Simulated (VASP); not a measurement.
A run of VASP 6.6.1 is set up as follows.

The input INCAR:

```
PREC = Accurate
ENCUT = 600
EDIFF = 1E-7
ISMEAR = 0
SIGMA = 0.02
LREAL = F
LASPH = T
NELM = 120
ALGO = Normal
ISIF = 3
LWAVE = F
LCHARG = F
GGA = CA
IBRION = 2
NSW = 70
EDIFFG = -0.005
GGA_COMPAT = F
NELMIN = 4
```

KPOINTS

```
Automatic mesh
0
Gamma
  8 8 8
```

Contents of POSCAR:

```
MgS
1.0
    0.0000000000      2.6148576572      2.6148576572
    2.6148576572      0.0000000000      2.6148576572
    2.6148576572      2.6148576572      0.0000000000
Mg S
1 1
Direct
    0.0000000000      0.0000000000      0.0000000000
    0.5000000000      0.5000000000      0.5000000000
```

Potentials or basis: VASP PAW LDA potentials, release 64 (Mg, S).

Command:

```bash
$ cat potpaw_LDA.64/Mg/POTCAR potpaw_LDA.64/S/POTCAR > POTCAR
$ mpirun -np 1 vasp_std > vasp.out
```

Task: What does it give for the relaxed cell?

Result: a = 3.619 Å, b = 3.619 Å, c = 3.619 Å, α = 60.00°, β = 60.00°, γ = 60.00°.

Task: What does it give for the space group after relaxing (to 0.1 Å)?

Result: Fm-3m (No. 225).

Task: What does it give for the band gap on the k mesh?

Result: 2.66 eV (least direct gap 3.90 eV).

Task: What does it give for the relaxed volume?

Result: 16.75 Å³/atom.

Final structure:
```cif
data_structure
_symmetry_space_group_name_H-M 'P 1'
_symmetry_Int_Tables_number 1
_cell_length_a 3.6188
_cell_length_b 3.6188
_cell_length_c 3.6188
_cell_angle_alpha 60.000
_cell_angle_beta 60.000
_cell_angle_gamma 60.000
_cell_volume 33.51
loop_
_atom_site_label
_atom_site_type_symbol
_atom_site_fract_x
_atom_site_fract_y
_atom_site_fract_z
_atom_site_occupancy
Mg1 Mg 0.00000 0.00000 0.00000 1
S1 S 0.50000 0.50000 0.50000 1
```

A k mesh can miss the band edges. LDA usually gives volumes a few per cent too small.

The LDA cell relaxation behind this (2 atoms in its input) took 22 s of wall time on one MPI rank of AMD EPYC (Zen 3). The host was shared with other jobs, which can slow a run.
